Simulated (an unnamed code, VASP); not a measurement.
Ca in VASP and in the unnamed code

```
Ca
1.0
     6.20118    0.00000    0.00000
    -3.10059    5.37038    0.00000
     0.00000    0.00000    3.70142
Ca
3
Direct
  0.00000 0.00000 0.00000
  0.33333 0.66667 0.50000
  0.66667 0.33333 0.50000
```

Alike in both runs: task single point; functional PBEsol; k mesh 7 × 7 × 10; occupations fermi-dirac, width 0.1 eV; no spin polarisation.

```csv
,VASP,unnamed code
version,VASP 6.6.1,unnamed code
potentials or method,"VASP PAW PBE potentials, release 64 (Ca_sv)","plane waves (420 eV) with PAW, scalar-relativistic"
plane-wave cutoff (eV),520,420
valence electrons in the cell,30,30
```

```csv
,VASP,unnamed code,unnamed code less VASP
pressure (GPa),0.0,0.0,-0.01
```

VASP's potentials were made for PBE, not for PBEsol, and the unnamed code warns of the same on its side.
